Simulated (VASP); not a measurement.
# MoS2 (P6_3/mmc) in VASP: a series of runs

Runs on MoS2. Level: PBE. Tasks: single point.

All numbers are computed with VASP 6.6.1; they aren't measurements. Logs are shortened: lines on timing, memory, paths and dates and some standing lists are left out, and cuts for length are marked.

### 1 The cell of the first run

Symmetry: P6_3/mmc, No. 194, hexagonal system. The conventional cell has a = 3.169 Å, b = 3.169 Å, c = 12.324 Å, α = 90.00°, β = 90.00°, γ = 120.00°. Mo (site symmetry -6m2) has 6 S at 2.41 Å and 6 Mo at 3.17 Å within 3.2 Å. Within 3.2 Å of S (site symmetry 3m) lie 3 Mo at 2.41 Å and 7 S at 3.13 to 3.17 Å.

### 2 Single point, PBE

INCAR

```
SYSTEM = MoS2
PREC     = Accurate       ! precision mode
ENCUT    = 500            ! plane-wave cutoff, eV
EDIFF    = 1E-6           ! SCF threshold, eV
ISMEAR   = 1              ! smearing method
SIGMA    = 0.1            ! smearing width, eV
LREAL    = .FALSE.        ! projectors in reciprocal space
LASPH    = .TRUE.         ! aspherical terms in the spheres
NELM     = 120            ! most SCF steps
ALGO     = Normal         ! electronic algorithm
ISIF     = 2              ! what is computed and relaxed
LWAVE    = .FALSE.        ! write WAVECAR
LCHARG   = .TRUE.         ! write CHGCAR
GGA      = PE             ! functional
LELF     = .TRUE.         ! ELF
LVHAR    = .TRUE.       
NBANDS   = 35             ! bands
GGA_COMPAT= .FALSE.
```

KPOINTS

```
Automatic mesh
0
G
  8 8 2
  0 0 0
```

POSCAR

```
MoS2
1.0
    3.1690000000      0.0000000000      0.0000000000
   -1.5845000000      2.7444350000      0.0000000000
    0.0000000000      0.0000000000     12.3240000000
Mo S
2 4
Direct
    0.3333333333      0.6666666667      0.2500000000
    0.6666666667      0.3333333333      0.7500000000
    0.3333333333      0.6666666667      0.6230000000
    0.6666666667      0.3333333333      0.1230000000
    0.3333333333      0.6666666667      0.8770000000
    0.6666666667      0.3333333333      0.3770000000
```

Potentials or basis: VASP PAW PBE potentials, release 64 (Mo_sv, S).

Run with:

```bash
> cat potpaw_PBE.64/Mo_sv/POTCAR potpaw_PBE.64/S/POTCAR > POTCAR
> mpirun -np 1 vasp_std > vasp.out
```

OUTCAR:

```text
SYSTEM = MoS2
   PREC = Accurate
   ENCUT = 500
   EDIFF = 1E-6
   ISMEAR = 1
   LREAL = .FALSE.
   LASPH = .TRUE.
   NELM = 120
   ISIF = 2
   GGA = PE

 ion  position               nearest neighbor table
   1  0.333  0.667  0.250-   4 2.41   6 2.41   4 2.41   6 2.41   4 2.41   6 2.41
   2  0.667  0.333  0.750-   3 2.41   5 2.41   3 2.41   5 2.41   3 2.41   5 2.41
   3  0.333  0.667  0.623-   2 2.41   2 2.41   2 2.41
   4  0.667  0.333  0.123-   1 2.41   1 2.41   1 2.41
   5  0.333  0.667  0.877-   2 2.41   2 2.41   2 2.41
   6  0.667  0.333  0.377-   1 2.41   1 2.41   1 2.41

  LATTYP: Found a hexagonal cell.
 ALAT       =     3.1690000000
 C/A-ratio  =     3.8889239508

  Lattice vectors:

 A1 = (   3.1690000000,   0.0000000000,   0.0000000000)
 A2 = (  -1.5845000000,   2.7444350000,   0.0000000000)
 A3 = (   0.0000000000,   0.0000000000,  12.3240000000)

Analysis of symmetry for initial positions (statically):
=====================================================================
 Subroutine PRICEL returns:
 Original cell was already a primitive cell.

 Routine SETGRP: Setting up the symmetry group for a
 hexagonal supercell.

 Subroutine GETGRP returns: Found 24 space group operations
 (whereof 12 operations were pure point group operations)
 out of a pool of 24 trial point group operations.

The static configuration has the point symmetry D_3d.
 The point group associated with its full space group is D_6h.

Analysis of symmetry for dynamics (positions and initial velocities):
=====================================================================
 Subroutine PRICEL returns:
 Original cell was already a primitive cell.

 Routine SETGRP: Setting up the symmetry group for a
 hexagonal supercell.

 Subroutine GETGRP returns: Found 24 space group operations
 (whereof 12 operations were pure point group operations)
 out of a pool of 24 trial point group operations.

The dynamic configuration has the point symmetry D_3d.
 The point group associated with its full space group is D_6h.

 Subroutine INISYM returns: Found 24 space group operations
 (whereof 12 operations are pure point group operations),
 and found     1 'primitive' translations

----------------------------------------------------------------------------------------

                                     Primitive cell

  volume of cell :     107.1832

  direct lattice vectors                    reciprocal lattice vectors
     3.169000000  0.000000000  0.000000000     0.315556958  0.182186862  0.000000000
    -1.584500000  2.744435000  0.000000000     0.000000000  0.364373724  0.000000000
     0.000000000  0.000000000 12.324000000     0.000000000  0.000000000  0.081142486

  length of vectors
     3.169000000  3.169000429 12.324000000     0.364373773  0.364373724  0.081142486

  position of ions in fractional coordinates (direct lattice)
     0.333333333  0.666666667  0.250000000
     0.666666667  0.333333333  0.750000000
     0.333333333  0.666666667  0.623000000
     0.666666667  0.333333333  0.123000000
     0.333333333  0.666666667  0.877000000
     0.666666667  0.333333333  0.377000000

  ion indices of the primitive-cell ions
   primitive index   ion index
                 1           1
                 2           2
                 3           3
                 4           4
                 5           5
                 6           6

----------------------------------------------------------------------------------------

 KPOINTS: Automatic mesh

Automatic generation of k-mesh.
 Grid dimensions read from file:
 generate k-points for:    8    8    2

 Generating k-lattice:

  Cartesian coordinates                     Fractional coordinates (reciprocal lattice)
     0.039444620  0.022773358  0.000000000     0.125000000 -0.000000000  0.000000000
     0.000000000  0.045546715  0.000000000     0.000000000  0.125000000  0.000000000
     0.000000000  0.000000000  0.040571243     0.000000000  0.000000000  0.500000000

  Length of vectors
     0.045546722  0.045546715  0.040571243

  Shift w.r.t. Gamma in fractional coordinates (k-lattice)
     0.000000000  0.000000000  0.000000000

 Subroutine IBZKPT returns following result:
 ===========================================

 Found     20 irreducible k-points:

 Following reciprocal coordinates:
            Coordinates               Weight
  0.000000  0.000000  0.000000      1.000000
  0.125000  0.000000  0.000000      6.000000
  0.250000  0.000000  0.000000      6.000000
  0.375000  0.000000  0.000000      6.000000
  0.500000  0.000000  0.000000      3.000000
  0.125000  0.125000  0.000000      6.000000
[... 12 lines left out ...]
  0.250000  0.250000  0.500000      6.000000
  0.375000  0.250000  0.500000      6.000000
   k-points           NKPTS =     20   k-points in BZ     NKDIM =     20   number of bands    NBANDS=     35
   number of dos      NEDOS =    301   number of ions     NIONS =      6
   total plane-waves  NPLWV =  51840
   dimension x,y,z NGX =    24 NGY =   24 NGZ =   90
   dimension x,y,z NGXF=    48 NGYF=   48 NGZF=  180
   ions per type =               2   4
   NGX,Y,Z   is equivalent  to a cutoff of  12.59, 12.59, 12.14 a.u.
   NGXF,Y,Z  is equivalent  to a cutoff of  25.18, 25.18, 24.28 a.u.
 SYSTEM =  MoS2
   PREC   = accura    normal or accurate (medium, high low for compatibility)
   ISTART =      0    job   : 0-new  1-cont  2-samecut
   ICHARG =      2    charge: 1-file 2-atom 10-const
   ISPIN  =      1    spin polarized calculation?
   LNONCOLLINEAR =      F non collinear calculations
   LSORBIT =      F    spin-orbit coupling
   LASPH  =      T    aspherical Exc in radial PAW
   ENCUT  =  500.0 eV  36.75 Ry    6.06 a.u.   5.78  5.78 22.47*2*pi/ulx,y,z
   NELM   =    120;   NELMIN=  2; NELMDL= -5     # of ELM steps
   EDIFF  = 0.1E-05   stopping-criterion for ELM
   LREAL  =      F    real-space projection
[... 7 lines left out ...]
   TEBEG  =    0.0;   TEEND  =   0.0 temperature during run
   PSTRESS=    0.0 pullay stress
   NELECT =      52.0000    total number of electrons
   NUPDOWN=      -1.0000    fix difference up-down
   EMIN   =  10.00;   EMAX   =-10.00  energy-range for DOS
   EFERMI =   0.00;   METHOD = LEGACY
   ISMEAR =     1;   SIGMA  =   0.10  broadening in eV -4-tet -1-fermi 0-gaus
   EFERMI_NEDOS =   21; number of points for ismear=-14 and -15
   IALGO  =     38    algorithm
   IMIX   =      4    mixing-type and parameters
     AMIX     =   0.40;   BMIX     =  1.00
     AMIX_MAG =   1.60;   BMIX_MAG =  1.00
  volume/ion in A,a.u.               =      17.86       120.55
  Fermi-wavevector in a.u.,A,eV,Ry     =   1.286373  2.430893 22.514323  1.654756
  Thomas-Fermi vector in A             =   2.418452
   LORBIT       =      0    0 simple, 1 ext, 2 COOP (PROOUT), +10 PAW based schemes
   GGA     = PE    functional components
   LHFCALC =     F    Hartree Fock is set to
   AEXX    =    0.0000 exact exchange contribution
   IVDW    =     0    specifies the selected vdW correction
   LEPSILON=     F    determine dielectric tensor
   LRPA    =     F    only Hartree local field effects (RPA)
 non-spin polarized calculation
 Methfessel and Paxton  Order N= 1 SIGMA  =   0.10
  energy-cutoff  :      500.00
  volume of cell :      107.18
 maximum number of plane-waves:      2744
 NGX is ok and might be reduce to    24

 number of electron      51.9999989 magnetization

 Free energy of the ion-electron system (eV)
  ---------------------------------------------------
  ext. energy  EPLUGINS =         0.00000000
  ---------------------------------------------------
  free energy    TOTEN  =       -43.61312341 eV

  energy without entropy =      -43.61316875  energy(sigma->0) =      -43.61313853

 E-fermi :   7.5686     XC(G=0): -10.8174

 val. band max:        7.4844436198   @ k =   0.0000   0.0000   0.0000
 cond. band min:       8.4784027459   @ k =   0.2500   0.1250   0.0000
 fundamental gap:      0.9939591261
 Fermi energy:         7.5686275826

 k-point     1 :       0.0000    0.0000    0.0000
  band No.  band energies     occupation
      1     -54.0200      2.00000
      2     -54.0200      2.00000
      3     -28.1690      2.00000
      4     -28.1690      2.00000
      5     -27.9499      2.00000
      6     -27.9499      2.00000
[... 27 lines left out ...]
     34       9.9297      0.00000
     35      13.0546      0.00000

 k-point     2 :       0.1250    0.0000    0.0000
  band No.  band energies     occupation
      1     -54.0142      2.00000
      2     -54.0142      2.00000
      3     -28.1576      2.00000
      4     -28.1576      2.00000
      5     -28.0080      2.00000
      6     -28.0080      2.00000
[... 27 lines left out ...]
     34      10.0292      0.00000
     35      14.0610      0.00000

 k-point     3 :       0.2500    0.0000    0.0000
  band No.  band energies     occupation
      1     -54.0003      2.00000
      2     -54.0002      2.00000
      3     -28.1462      2.00000
      4     -28.1462      2.00000
      5     -28.1300      2.00000
      6     -28.1300      2.00000
[... 27 lines left out ...]
     34      10.7404      0.00000
     35      14.9123      0.00000
[... 571 lines left out ...]
 k-point    19 :       0.2500    0.2500    0.5000
  band No.  band energies     occupation
      1     -53.9804      2.00000
      2     -53.9804      2.00000
      3     -28.2655      2.00000
      4     -28.2655      2.00000
      5     -28.1133      2.00000
      6     -28.1133      2.00000
[... 27 lines left out ...]
     34      11.4747      0.00000
     35      14.4631      0.00000

 k-point    20 :       0.3750    0.2500    0.5000
  band No.  band energies     occupation
      1     -53.9763      2.00000
      2     -53.9763      2.00000
      3     -28.2701      2.00000
      4     -28.2701      2.00000
      5     -28.1579      2.00000
      6     -28.1579      2.00000
[... 27 lines left out ...]
     34      11.5825      0.00000
     35      13.9969      0.00000

------------------------ aborting loop because EDIFF is reached ----------------------------------------

  FORCE on cell =-STRESS in cart. coord.  units (eV):
  Direction    XX          YY          ZZ          XY          YZ          ZX
  --------------------------------------------------------------------------------------
  -------------------------------------------------------------------------------------
  Total        1.1599100      1.1599104      1.4013103      0.0000000     -0.0000000      0.0000000
  in kB       17.3383586     17.3383649     20.9468155      0.0000000     -0.0000000      0.0000000
  external PRESSURE =      18.5411796 kB  Pullay stress =       0.0000000 kB

 VOLUME and BASIS-vectors are now :
 -----------------------------------------------------------------------------
  energy-cutoff  :      500.00
  volume of cell :      107.18
      direct lattice vectors                 reciprocal lattice vectors
     3.169000000  0.000000000  0.000000000     0.315556958  0.182186862  0.000000000
    -1.584500000  2.744435000  0.000000000     0.000000000  0.364373724  0.000000000
     0.000000000  0.000000000 12.324000000     0.000000000  0.000000000  0.081142486

 POSITION                                       TOTAL-FORCE (eV/Angst)
 -----------------------------------------------------------------------------------
     -0.00000      1.82962      3.08100         0.000000     -0.000000      0.000000
      1.58450      0.91481      9.24300        -0.000000      0.000000      0.000000
     -0.00000      1.82962      7.67785         0.000000     -0.000000      0.077642
      1.58450      0.91481      1.51585         0.000000     -0.000000      0.077642
     -0.00000      1.82962     10.80815        -0.000000      0.000000     -0.077642
      1.58450      0.91481      4.64615         0.000000      0.000000     -0.077642
 -----------------------------------------------------------------------------------
    total drift:                                0.000000     -0.000000      0.000000

  FREE ENERGIE OF THE ION-ELECTRON SYSTEM (eV)
  ---------------------------------------------------
  free  energy   TOTEN  =       -43.6131234148 eV

  energy  without entropy=      -43.6131687517  energy(sigma->0) =      -43.61313853
```

Run time: 81 s. Hardware: 1 thread of Intel Xeon 8481C, shared host; peak memory 0.24 GiB.

What came out:

```
Free energy            : -43.6131 eV
Pressure               : 1.9 GPa
Largest force          : 0.078 eV/Å
Band gap on the k mesh : 0.99 eV (least direct gap 1.94 eV)
```

Forces in eV/Å, atoms in the order of the input:
```
Mo   0.000  0.000  0.000
Mo   0.000  0.000  0.000
S    0.000  0.000  0.078
S    0.000  0.000  0.078
S    0.000  0.000 -0.078
S    0.000  0.000 -0.078
```

Stress tensor (GPa, compression positive):
```
1.73 0.00 0.00
0.00 1.73 0.00
0.00 0.00 2.09
```

Levels at points of the mesh, in eV from the valence-band top:
| k point | band 23 | band 24 | band 25 | band 26 | band 27 | band 28 | band 29 | band 30 |
| --- | --- | --- | --- | --- | --- | --- | --- | --- |
| (0.00, 0.00, 0.00) | -2.12 | -1.18 | -1.14 | 0.00 | 2.11 | 2.11 | 2.14 | 2.14 |
| (0.50, 0.00, 0.00) | -1.72 | -1.52 | -1.39 | -1.27 | 1.61 | 1.66 | 2.01 | 2.27 |
| (0.00, 0.00, 0.50) | -2.14 | -2.14 | -0.26 | -0.26 | 2.11 | 2.11 | 2.11 | 2.11 |
| (0.50, 0.00, 0.50) | -1.62 | -1.62 | -1.32 | -1.32 | 1.64 | 1.64 | 2.15 | 2.15 |

Caveat: this functional lacks dispersion, which binds layers or chains, so the pressure and a relaxed spacing across them are unreliable.

### 3 Single point, PBE

INCAR

```
SYSTEM = MoS2
PREC = Accurate
ENCUT = 500
EDIFF = 1E-6
ISMEAR = 1
SIGMA = 0.05
LREAL = .FALSE.
LASPH = .TRUE.
NELM = 120
ALGO = Normal
ISIF = 2
LWAVE = .FALSE.
LCHARG = .TRUE.
GGA = PE
LELF = .TRUE.
LVHAR = .TRUE.
NBANDS = 35
GGA_COMPAT = .FALSE.
```

KPOINTS is that of step 2.

POSCAR is that of step 2.

Potentials or basis: VASP PAW PBE potentials, release 64 (Mo_sv, S).

Run with:

```bash
> cat potpaw_PBE.64/Mo_sv/POTCAR potpaw_PBE.64/S/POTCAR > POTCAR
> mpirun -np 1 vasp_std > vasp.out
```

Wall time 51 s (1 thread of Intel Xeon 8481C, shared host); peak memory 0.24 GiB.

It converged, with:

```
Free energy            : -43.6131 eV
Pressure               : 1.9 GPa
Largest force          : 0.078 eV/Å
Band gap on the k mesh : 0.99 eV (least direct gap 1.94 eV)
```

Forces in eV/Å, atoms in the order of the input:
```
Mo   0.000  0.000  0.000
Mo   0.000  0.000  0.000
S    0.000  0.000  0.078
S    0.000  0.000  0.078
S    0.000  0.000 -0.078
S    0.000  0.000 -0.078
```

Stress tensor (GPa, compression positive):
```
1.73 0.00 0.00
0.00 1.73 0.00
0.00 0.00 2.09
```

Levels at points of the mesh, in eV from the valence-band top:
| k point | band 22 | band 23 | band 24 | band 25 | band 26 | band 27 | band 28 | band 29 | band 30 | band 31 |
| --- | --- | --- | --- | --- | --- | --- | --- | --- | --- | --- |
| (0.00, 0.00, 0.00) | -2.12 | -2.12 | -1.18 | -1.14 | 0.00 | 2.11 | 2.11 | 2.14 | 2.14 | 2.27 |
| (0.50, 0.00, 0.00) | -2.48 | -1.72 | -1.52 | -1.39 | -1.27 | 1.61 | 1.66 | 2.01 | 2.27 | 2.87 |
| (0.00, 0.00, 0.50) | -2.14 | -2.14 | -2.14 | -0.26 | -0.26 | 2.11 | 2.11 | 2.11 | 2.11 | 2.37 |
| (0.50, 0.00, 0.50) | -2.62 | -1.62 | -1.62 | -1.32 | -1.32 | 1.64 | 1.64 | 2.15 | 2.15 | 3.24 |

Caveat: this functional lacks dispersion, which binds layers or chains, so the pressure and a relaxed spacing across them are unreliable.
